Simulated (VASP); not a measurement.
Here is a VASP 6.6.1 calculation.

INCAR

```
PREC = Accurate
ENCUT = 500
EDIFF = 1E-6
ISMEAR = 0
SIGMA = 0.02
LREAL = F
LASPH = T
NELM = 120
ALGO = Normal
ISIF = 2
LWAVE = F
LCHARG = F
NBANDS = 16
GGA_COMPAT = F
```

File KPOINTS:

```
Automatic mesh
0
Gamma
  12 12 12
```

The input POSCAR:

```
CdSe
1.0
    0.0000000000      2.8152893338      2.8152893338
    2.8152893338      0.0000000000      2.8152893338
    2.8152893338      2.8152893338      0.0000000000
Cd Se
1 1
Direct
    0.0000000000      0.0000000000      0.0000000000
    0.5000000000      0.5000000000      0.5000000000
```

Potentials or basis: VASP PAW LDA potentials, release 64 (Cd, Se).

Launch:

```sh
$ cat potpaw_LDA.64/Cd/POTCAR potpaw_LDA.64/Se/POTCAR > POTCAR
$ mpirun -np 1 vasp_std > vasp.out
```

Q: Estimate the band gap on the k mesh.

A: Zero (bands 9 and 10 overlap by 0.64 eV).

Q: Predict the pressure.

A: -2.0 GPa.

Caveat: semilocal functionals underestimate gaps, and a narrow one can read as zero.

The LDA single point behind this (2 atoms in its input) needed 84 s of wall time on one MPI rank of Intel Xeon 8259CL. The host was shared with other jobs, which can slow a run.
